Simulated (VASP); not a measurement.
# Ag (Fm-3m) in VASP: a series of runs, part 2 of 2

VASP 6.6.1.

## 4. Single point, PBEsol

This run uses another cell than the first one, of 16.65 Å³/atom.

The input, INCAR:

```
SYSTEM = Ag
  PREC = Accurate
  ENCUT = 500
  EDIFF = 1E-6
  ISMEAR = -1
  SIGMA = 0.05
  LREAL = .FALSE.
  LASPH = .TRUE.
  NELM = 120
  ALGO = Normal
  ISIF = 2
  LWAVE = .FALSE.
  LCHARG = .TRUE.
  GGA = PS
  LELF = .TRUE.
  LVHAR = .TRUE.
  NBANDS = 12
  GGA_COMPAT = .FALSE.
```

The input, KPOINTS:

```
Automatic mesh
0
G
  17 17 17
  0 0 0
```

The input, POSCAR:

```
Ag
1.0
    0.0000000000      2.0265979102      2.0265979102
    2.0265979102      0.0000000000      2.0265979102
    2.0265979102      2.0265979102      0.0000000000
Ag
1
Direct
    0.0000000000      0.0000000000      0.0000000000
```

Potentials or basis: VASP PAW PBE potentials, release 64 (Ag).

Launch:

```sh
> cat potpaw_PBE.64/Ag/POTCAR > POTCAR
> mpirun -np 1 vasp_std > vasp.out
```

OUTCAR:

```text
SYSTEM = Ag
   PREC = Accurate
   ENCUT = 500
   EDIFF = 1E-6
   ISMEAR = -1
   LREAL = .FALSE.
   LASPH = .TRUE.
   NELM = 120
   ISIF = 2
   GGA = PS

 ion  position               nearest neighbor table
   1  0.000  0.000  0.000-

  LATTYP: Found a face centered cubic cell.
 ALAT       =     4.0531958204

  Lattice vectors:

 A1 = (   0.0000000000,   2.0265979102,   2.0265979102)
 A2 = (   2.0265979102,   0.0000000000,   2.0265979102)
 A3 = (   2.0265979102,   2.0265979102,   0.0000000000)

Analysis of symmetry for initial positions (statically):
=====================================================================
 Subroutine PRICEL returns:
 Original cell was already a primitive cell.

 Routine SETGRP: Setting up the symmetry group for a
 face centered cubic supercell.

 Subroutine GETGRP returns: Found 48 space group operations
 (whereof 48 operations were pure point group operations)
 out of a pool of 48 trial point group operations.

The static configuration has the point symmetry O_h .

Analysis of symmetry for dynamics (positions and initial velocities):
=====================================================================
 Subroutine PRICEL returns:
 Original cell was already a primitive cell.

 Routine SETGRP: Setting up the symmetry group for a
 face centered cubic supercell.

 Subroutine GETGRP returns: Found 48 space group operations
 (whereof 48 operations were pure point group operations)
 out of a pool of 48 trial point group operations.

The dynamic configuration has the point symmetry O_h .

 Subroutine INISYM returns: Found 48 space group operations
 (whereof 48 operations are pure point group operations),
 and found     1 'primitive' translations

----------------------------------------------------------------------------------------

                                     Primitive cell

  volume of cell :      16.6469

[... 111 lines left out ...]
   GGA     = PS    functional components
   LHFCALC =     F    Hartree Fock is set to
   AEXX    =    0.0000 exact exchange contribution
   IVDW    =     0    specifies the selected vdW correction
   LEPSILON=     F    determine dielectric tensor
   LRPA    =     F    only Hartree local field effects (RPA)
 non-spin polarized calculation
  energy-cutoff  :      500.00
  volume of cell :       16.65
 maximum number of plane-waves:       440
 NGX is ok and might be reduce to    24

 number of electron      11.0000001 magnetization

 Free energy of the ion-electron system (eV)
  ---------------------------------------------------
  ext. energy  EPLUGINS =         0.00000000
  ---------------------------------------------------
  free energy    TOTEN  =        -3.30704480 eV

  energy without entropy =       -3.30357777  energy(sigma->0) =       -3.30531129

 E-fermi :   8.6545     XC(G=0): -12.5563

 val. band max:        8.6448045365   @ k =  -0.3529   0.1765   0.0000
 cond. band min:       8.6626454437   @ k =  -0.2353   0.2941   0.0588
 fundamental gap:      0.0178409071
 Fermi energy:         8.6544792559

 k-point     1 :       0.0000    0.0000    0.0000
  band No.  band energies     occupation
      1       0.5590      2.00000
      2       3.7062      2.00000
      3       3.7062      2.00000
      4       3.7062      2.00000
      5       4.7979      2.00000
      6       4.7979      2.00000
      7      24.6041      0.00000
      8      28.3183      0.00000
      9      28.3183      0.00000
     10      28.3183      0.00000
     11      33.1997      0.00000
     12      34.4838      0.00000
[... 331 lines left out ...]
 k-point    24 :      -0.1176    0.0588    0.0000
  band No.  band energies     occupation
      1       1.2244      2.00000
      2       3.5463      2.00000
      3       3.8740      2.00000
      4       3.9022      2.00000
      5       4.6572      2.00000
      6       4.8572      2.00000
      7      24.0215      0.00000
      8      25.3045      0.00000
      9      27.6377      0.00000
     10      29.4209      0.00000
     11      31.3504      0.00000
     12      33.8924      0.00000

 [... further k-points ...]

------------------------ aborting loop because EDIFF is reached ----------------------------------------

  FORCE on cell =-STRESS in cart. coord.  units (eV):
  Direction    XX          YY          ZZ          XY          YZ          ZX
  --------------------------------------------------------------------------------------
  -------------------------------------------------------------------------------------
  Total       -0.0183336     -0.0183336     -0.0183336     -0.0000000      0.0000000     -0.0000000
  in kB       -1.7645207     -1.7645207     -1.7645207     -0.0000000      0.0000000     -0.0000000
  external PRESSURE =      -1.7645207 kB  Pullay stress =       0.0000000 kB

 VOLUME and BASIS-vectors are now :
 -----------------------------------------------------------------------------
  energy-cutoff  :      500.00
  volume of cell :       16.65
      direct lattice vectors                 reciprocal lattice vectors
     0.000000000  2.026597910  2.026597910    -0.246718896  0.246718896  0.246718896
     2.026597910  0.000000000  2.026597910     0.246718896 -0.246718896  0.246718896
     2.026597910  2.026597910  0.000000000     0.246718896  0.246718896 -0.246718896

 POSITION                                       TOTAL-FORCE (eV/Angst)
 -----------------------------------------------------------------------------------
      0.00000      0.00000      0.00000         0.000000      0.000000      0.000000
 -----------------------------------------------------------------------------------
    total drift:                               -0.000000     -0.000000     -0.000000

  FREE ENERGIE OF THE ION-ELECTRON SYSTEM (eV)
  ---------------------------------------------------
  free  energy   TOTEN  =        -3.3070447986 eV

  energy  without entropy=       -3.3035777719  energy(sigma->0) =       -3.30531129
```

OSZICAR:

```text
N       E                     dE             d eps       ncg     rms          rms(c)
DAV:   1     0.491549955016E+02    0.49155E+02   -0.53674E+03  4032   0.805E+02
DAV:   2    -0.288476807011E+01   -0.52040E+02   -0.49022E+02  4624   0.189E+02
DAV:   3    -0.366782823931E+01   -0.78306E+00   -0.78265E+00  4612   0.243E+01
DAV:   4    -0.367004141396E+01   -0.22132E-02   -0.22131E-02  4628   0.137E+00
DAV:   5    -0.367005760040E+01   -0.16186E-04   -0.16185E-04  4672   0.106E-01    0.590E+00
DAV:   6    -0.332212541797E+01    0.34793E+00   -0.13876E+00  4320   0.105E+01    0.351E+00
DAV:   7    -0.331131970536E+01    0.10806E-01   -0.11685E-02  4568   0.101E+00    0.199E+00
DAV:   8    -0.330703567284E+01    0.42840E-02   -0.75333E-04  4588   0.190E-01    0.106E-01
DAV:   9    -0.330704306784E+01   -0.73950E-05   -0.88269E-06  4532   0.214E-02    0.197E-02
DAV:  10    -0.330704504384E+01   -0.19760E-05   -0.22169E-06  4652   0.121E-02    0.519E-03
DAV:  11    -0.330704479865E+01    0.24520E-06   -0.71407E-08  2396   0.220E-03
   1 F= -.33070448E+01 E0= -.33053113E+01  d E =-.346703E-02
```

stdout:

```text
POSCAR found type information on POSCAR Ag
 POSCAR found :  1 types and       1 ions
 scaLAPACK will be used
 -----------------------------------------------------------------------------
|                                                                             |
|                                                                             |
|     You enforced a specific xc type in the INCAR file but a different       |
|     I HOPE YOU KNOW WHAT YOU ARE DOING!                                     |
|                                                                             |
 -----------------------------------------------------------------------------

 LDA part: xc-table for (Slater+PW92), standard interpolation
 POSCAR, INCAR and KPOINTS ok, starting setup
 FFT: planning ... GRIDC
 FFT: planning ... GRID_SOFT
 FFT: planning ... GRID
 WAVECAR not read
 entering main loop
```

It took 22 s on 1 thread of Intel Xeon 8481C, shared host; peak memory 0.16 GiB.

What came out:

| Property | Result |
| --- | --- |
| Free energy | -3.3070 eV |
| Pressure | -0.2 GPa |
| Band gap on the k mesh | zero (an odd number of electrons rules out a gap without spin polarisation) |

Levels at points of the mesh, in eV from the Fermi level:
| k point | band 4 | band 5 | band 6 | band 7 | band 8 | band 9 |
| --- | --- | --- | --- | --- | --- | --- |
| (0.00, 0.00, 0.00) | -4.95 | -3.86 | -3.86 | 15.95 | 19.66 | 19.66 |

Caveat: the PAW data sets were made with another functional, which shifts forces and pressure a little.

## 5. Overview

| cell | gap on the mesh (eV) | pressure (GPa) |
| --- | --- | --- |
| a = 2.785 Å, angles 60.0°, 1 atom | none | 12.7 |
| a = 2.782 Å, angles 60.0°, 1 atom | none | 13.1 |
| a = 2.866 Å, angles 60.0°, 1 atom | none | -0.2 |

Alike in all rows: task single point; level PBEsol; potentials or basis VASP PAW PBE potentials, release 64 (Ag); no spin polarisation; k mesh 17 × 17 × 17; cutoff (eV) 500; smearing fermi-dirac 0.05 eV.

Caveats: the PAW data sets were made with another functional, which shifts forces and pressure a little; the cell stands under pressure (at least some runs).

Total energies depend on the potentials used, so only differences within one code and one set of settings carry meaning.

The gap in the log of VASP goes by the Fermi energy; the results here count the filled bands.